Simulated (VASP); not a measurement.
A run of VASP 6.6.1 is set up as follows.

File INCAR:

```
SYSTEM = Si
PREC     = Accurate       ! precision mode
ENCUT    = 520            ! plane-wave cutoff, eV
EDIFF    = 1E-6           ! SCF threshold, eV
ISMEAR   = 0              ! smearing method
SIGMA    = 0.02           ! smearing width, eV
LREAL    = Auto         
LASPH    = .TRUE.         ! aspherical terms in the spheres
NELM     = 80             ! most SCF steps
ALGO     = Normal         ! electronic algorithm
ISIF     = 2              ! what is computed and relaxed
LWAVE    = .FALSE.        ! write WAVECAR
LCHARG   = .TRUE.         ! write CHGCAR
GGA      = PE             ! functional
LELF     = .TRUE.         ! ELF
LVHAR    = .TRUE.       
NBANDS   = 48             ! bands
```

The input KPOINTS:

```
regular mesh
0
G
  2 2 2
  0 0 0
```

The input POSCAR:

```
Si
1.0
    0.0000000000      5.4300000000      5.4300000000
    5.4300000000      0.0000000000      5.4300000000
    5.4300000000      5.4300000000      0.0000000000
Si
17
Direct
    0.0015572744      0.0008314917     -0.0087957643
    0.1328023020      0.1324680479      0.1019746777
    0.0082436464      0.0078928177      0.4756714549
    0.1217647330      0.1213999079      0.6193170350
    0.0013701657      0.5060861878     -0.0087023941
    0.1151480663      0.6288744015      0.1266283610
   -0.0207653775      0.5074329650      0.5054303867
    0.1216934622      0.6372050645      0.6194654696
    0.5064622468      0.0008788214     -0.0088222836
    0.6295626151      0.1146815838      0.1262830571
    0.5078092081     -0.0206081031      0.5050808471
    0.6375728361      0.1214210866      0.6192779926
    0.4882152855      0.4877471455      0.0359012891
    0.6294662063      0.6289008287      0.1265634438
    0.5079602210      0.5074001842      0.5053637201
    0.6116213628      0.6118504604      0.6648517495
    0.3576220074      0.3579290055      0.4267520258
```

Potentials or basis: VASP PAW PBE potentials, release 64 (Si).

Run with:

```bash
$ cat potpaw_PBE.64/Si/POTCAR > POTCAR
$ mpirun -np 1 vasp_std > vasp.out
```

Task: Predict the largest force.

Result: 0.288 eV/Å.

Task: What does it give for the band gap on the k mesh?

Result: Zero (bands 34 and 35 overlap by 0.14 eV).

Forces on the atoms (eV/Å):
```
Si   0.027  0.019 -0.028
Si   0.042  0.048 -0.047
Si   0.045  0.046 -0.046
Si   0.026  0.027 -0.027
Si   0.022  0.023 -0.024
Si  -0.002  0.032  0.007
Si  -0.020  0.103  0.024
Si   0.024  0.023 -0.023
Si   0.026  0.029 -0.020
Si   0.036 -0.004  0.003
Si   0.098 -0.022  0.021
Si   0.027  0.028 -0.027
Si  -0.092 -0.088  0.089
Si  -0.002 -0.007 -0.032
Si  -0.020 -0.025 -0.103
Si  -0.068 -0.067  0.068
Si  -0.170 -0.164  0.165
```

Caveat: the k points lie up to 0.50 Å⁻¹ apart.

Cost: the PBE single point behind this (17 atoms in its input) took 3.6 min on one MPI rank of Intel Xeon Platinum 8175M (Skylake/Cascade Lake). The host was shared, so the time is rough.
